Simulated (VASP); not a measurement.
**Zn: single point with PBE**

Zn, a slab with vacuum:

```
Zn
1.0
     2.55483    0.00000    0.00000
    -1.27742    2.21255    0.00000
     0.00000    0.00000   16.00000
Zn
1
Direct
  0.00000 0.00000 0.50000
```

| Quantity | Value |
| --- | --- |
| Program | VASP 6.6.1 |
| Task | single point |
| Functional | PBE |
| Potentials or basis | VASP PAW PBE potentials, release 64 (Zn) |
| Cutoff | 400 eV |
| k mesh | 15 × 15 × 1 |
| Occupations | fermi-dirac, width 0.03 eV |
| Spin | no spin polarisation |

```
Band gap on the k mesh : zero (band 6 reaches 0.13 eV, above the bottom of band 7 at -3.86 eV)
```

Levels at points of the mesh, in eV from the Fermi level:
```tsv
k point	band 4	band 5	band 6	band 7	band 8	band 9
(0.00, 0.00, 0.00)	-6.81	-6.81	-6.74	-1.08	3.16	4.03
```

It took 16 s on 1 thread of Intel(R) Xeon(R) 6975P-C (Granite Rapids), with other jobs on the host, peak memory 0.17 GiB.
